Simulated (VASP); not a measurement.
Here is a VASP 6.6.1 calculation.

Contents of INCAR:

```
ALGO = Normal ; EDIFF = 1E-6
ENCUT = 520 ; GGA = CA
ISIF = 2 ; ISMEAR = 0
LASPH = T ; LCHARG = F
LREAL = F ; LWAVE = F
NBANDS = 12 ; NELM = 100
PREC = Accurate ; SIGMA = 0.15
```

KPOINTS

```
k-points
0
Gamma
  24 24 24
```

Contents of POSCAR:

```
Cu
1.0
   -1.3470155084      1.3470155084      1.3854054504
    1.3470155084     -1.3470155084      1.3854054504
    1.3470155084      1.3470155084     -1.3854054504
Cu
1
Direct
    0.0000000000      0.0000000000      0.0000000000
```

Potentials or basis: VASP PAW LDA potentials, release 64 (Cu).

Command:

```sh
$ cat potpaw_LDA.64/Cu/POTCAR > POTCAR
$ mpirun -np 1 vasp_std > vasp.out
```

**Question.** Estimate the pressure.

**Answer.** 20.0 GPa.

**Question.** Estimate the band gap on the k mesh.

**Answer.** Zero (an odd number of electrons rules out a gap without spin polarisation).

Stress tensor (GPa, compression positive):
```
19.84  0.00  0.00
 0.00 19.84  0.00
 0.00  0.00 20.20
```

Caveat: the cell stands under pressure.

The LDA single point behind this needed 72 s of wall time on one MPI rank of AMD EPYC 7R13 (Zen 3). The host was shared with other jobs.
